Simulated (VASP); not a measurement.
Wanted: the native input for a VASP 6.6.1 run.

```yaml
Task: relaxation of cell and atoms
Functional: PBEsol
Potentials_or_basis: VASP PAW PBE potentials, release 64 (Be)
Cutoff: 600 eV
k_mesh: 8 × 8 × 6
Occupations: gaussian, width 0.1 eV
Spin: no spin polarisation
Dipole_correction: no
Further_INCAR_settings: ALGO = Normal; EDIFF = 1e-07; IBRION = 2; EDIFFG = -0.04; NSW = 90; ISIF = 3
```

The structure of Be lies in POSCAR:

```
Be
1.0
    1.2552087572     -3.9817800455      0.0000000000
    1.2552087572      3.9817800455      0.0000000000
    0.0000000000      0.0000000000      3.3219422094
Be
4
Direct
    0.0980000000      0.9020000000      0.9100000000
    0.5980000000      0.4020000000      0.5900000000
    0.9020000000      0.0980000000      0.0900000000
    0.4020000000      0.5980000000      0.4100000000
```

These files were run (other wordings do the same):

INCAR

```
ALGO     = Normal         # electronic algorithm
EDIFF    = 1E-7           # SCF threshold, eV
EDIFFG   = -0.04          # ionic threshold
ENCUT    = 600            # plane-wave cutoff, eV
GGA      = PS             # functional
GGA_COMPAT= False        
IBRION   = 2              # ionic algorithm
ISIF     = 3              # what is computed and relaxed
ISMEAR   = 0              # smearing method
LASPH    = True           # aspherical terms in the spheres
LCHARG   = False          # write CHGCAR
LREAL    = False          # projectors in reciprocal space
LWAVE    = False          # write WAVECAR
NELM     = 120            # most SCF steps
NELMIN   = 4            
NSW      = 90             # ionic steps
PREC     = Accurate       # precision mode
SIGMA    = 0.1            # smearing width, eV
```

KPOINTS

```
k-points
0
Gamma
  8 8 6
```

Potentials or basis: VASP PAW PBE potentials, release 64 (Be).

Launch:

```console
$ cat potpaw_PBE.64/Be/POTCAR > POTCAR
$ mpirun -np 1 vasp_std > vasp.out
```

It gave:

```yaml
Relaxed_volume: 8.85 Å³/atom
Relaxed_cell: a = 4.455 Å, b = 4.455 Å, c = 3.612 Å, α = 90.00°, β = 90.00°, γ = 150.42°
Space_group_after_relaxing_to_0.1_Å: Fmmm (No. 69)
Energy_gained_by_relaxing: 1974.7 meV/atom
Ionic_steps: 14
Pressure_after_relaxing: 0.0 GPa
Largest_force_after_relaxing: 0.012 eV/Å
Band_gap_on_the_k_mesh: zero (bands 4 and 5 overlap by 2.19 eV)
```

Caveat: the PAW data sets were made with another functional, which shifts forces and pressure a little.

Wall time 7.4 min on 1 thread of Intel Xeon 8259CL (shared host), peak memory 0.19 GiB.
